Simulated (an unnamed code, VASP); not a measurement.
GaSb in VASP and in the unnamed code

```
Sb Ga
1.0
     0.00000    3.05900    3.05900
     3.05900    0.00000    3.05900
     3.05900    3.05900    0.00000
Sb Ga
1 1
Cartesian
  4.5885 4.5885 4.5885
  0.0000 0.0000 0.0000
```

Alike in both runs: task single point; functional r2SCAN50; k mesh 4 × 4 × 4; occupations fermi-dirac, width 0.05 eV; no spin polarisation.

```csv
,VASP,unnamed code
version,VASP 6.6.1,unnamed code
potentials or method,"VASP PAW PBE potentials, release 64 (Sb, Ga_d)",unnamed-code PAW
plane-wave cutoff (eV),520,500
valence electrons in the cell,18,28
```

VASP gave:

```
gap on the k mesh at the Fermi level (eV) : 3.44
least direct gap on the mesh (eV)         : 3.46
pressure (GPa)                            : -3.9
```

Problem. Which values does the unnamed code return?

Solution. gap on the k mesh at the Fermi level (eV): 3.08; least direct gap on the mesh (eV): 3.08; pressure (GPa): -1.4.

VASP's potentials were made for PBE, not for r2SCAN50. One of these differences is far larger than is usual between the two programs; its cause wasn't traced. VASP's potentials hold 18 valence electrons a cell and the unnamed code's 28, so a difference there can come from the potentials and not from the codes.

The k mesh is coarse, so the values compare programs but aren't converged. Neither program's run includes spin-orbit coupling.

How long it took:

|  | VASP | unnamed code |
| --- | --- | --- |
| wall time | not given | 27 s |
| run on | 1 core | 2 threads |
| processor | Intel Xeon 8259CL | Intel Xeon Platinum 8375C (Ice Lake) |
| launch command | `mpirun -np 1 vasp_std > vasp.out` | `dft run input.yaml --threads 2 --pin off --max-ram 5632MiB --backend cpu --events-out ev --progress --plain --runs-dir out` |

Each time is that of a single run on a host shared with other jobs, which can slow it. A run may also have computed things that aren't shown. The unnamed code was a development build.
